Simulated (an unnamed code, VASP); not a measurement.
## Two plane-wave programs on HfC5

POSCAR

```
HfC5
1.0
    3.3533923845      0.0000000000      0.0000000000
    0.0000000000      3.3533923845      0.0000000000
    0.0000000000      0.0000000000      7.2805623473
Hf C
1 5
Direct
    0.5000000000      0.5000000000      0.0000000000
    0.3007724546      0.0000000000      0.5000000000
    0.6992275454      0.0000000000      0.5000000000
    0.0000000000      0.6992275454      0.5000000000
    0.0000000000      0.3007724546      0.5000000000
    0.0000000000      0.0000000000      0.0000000000
```

The input INCAR.step1:

```
SYSTEM = HfC5
ALGO = Normal ; EDIFF = 1E-5
ENCUT = 660 ; GGA = PE
GGA_COMPAT = .False. ; ISMEAR = 0
LASPH = .True. ; LCHARG = .False.
LREAL = .False. ; LWAVE = .True.
NBANDS = 24 ; NELM = 120
PREC = Accurate ; SIGMA = 0.1
```

File INCAR.step2:

```
SYSTEM = HfC5
ALGO = Normal ; EDIFF = 1E-6
ENCUT = 660 ; GGA_COMPAT = .False.
ISIF = 2 ; ISMEAR = 0
ISTART = 1 ; LASPH = .True.
LCHARG = .False. ; LMIXTAU = .True.
LREAL = .False. ; LWAVE = .False.
METAGGA = R2SCAN ; NBANDS = 24
NELM = 120 ; PREC = Accurate
SIGMA = 0.1
```

Contents of KPOINTS:

```
k-points
0
Gamma
  10 10 6
  0 0 0
```

Input for the unnamed code:

```yaml
crystal:
  lattice:
    - [3.3533923845, 0.0, 0.0]
    - [0.0, 3.3533923845, 0.0]
    - [0.0, 0.0, 7.2805623473]
  atoms:
    - { symbol: Hf, position: [0.5, 0.5, 0.0] }
    - { symbol: C, position: [0.3007724546, 0.0, 0.5] }
    - { symbol: C, position: [0.6992275454, 0.0, 0.5] }
    - { symbol: C, position: [0.0, 0.6992275454, 0.5] }
    - { symbol: C, position: [0.0, 0.3007724546, 0.5] }
    - { symbol: C, position: [0.0, 0.0, 0.0] }
basis:
  ecutwfc: 500
kpoints:
  mp_grid: { grid: [10, 10, 6] }
hamiltonian:
  xc: r2scan
scf:
  occupations: { method: gaussian, width: 0.1 }
output:
  forces: true
  stress: true
  eigenvalues: true
```

Alike in both runs: task single point; functional r2SCAN; k mesh 10 × 10 × 6; occupations gaussian, width 0.1 eV; no spin polarisation.

|  | VASP | unnamed code |
| --- | --- | --- |
| version | VASP 6.6.1 | unnamed code |
| potentials or method | VASP PAW PBE potentials, release 64 (Hf_pv, C) | scalar-relativistic, plane waves, PAW |
| plane-wave cutoff (eV) | 660 | 500 |
| valence electrons in the cell | 30 | 46 |

```csv
,VASP,unnamed code,unnamed code less VASP
gap on the k mesh at the Fermi level (eV),none,none,-
pressure (GPa),-3.0,-2.6,+0.38
"traceless stress, the component that is largest in VASP (GPa)",1.86,1.78,-0.074
rms of the force components (eV/Å),0.064,0.038,-0.0259
```

VASP's potentials were made for PBE, not for r2SCAN. Atom by atom the forces differ by 0.026 eV/Å (rms over components). A gap of «none» marks a metal or a gap that the smearing closes. With one functional, cell and mesh, what is left measures potentials, basis and numerics. VASP's potentials hold 30 valence electrons a cell and the unnamed code's 46, so a difference there can come from the potentials and not from the codes.

Neither program's run includes spin-orbit coupling.

How long it took:

|  | unnamed code | VASP |
| --- | --- | --- |
| wall time | 50 s | not given |
| run on | 1 thread | 1 core |
| processor | Intel Xeon at 2.5 GHz (Skylake/Cascade Lake) | virtual AMD Turin |
| launch command | `dft run input.yaml --threads 1 --pin off --max-ram 2560MiB --backend cpu --events-out ev --progress --plain --runs-dir out` | `mpirun -np 1 vasp_std > vasp.out` |

Each time is that of a single run on a shared host, so it is rough. A time includes anything else that the run computed. The unnamed code was a development build.
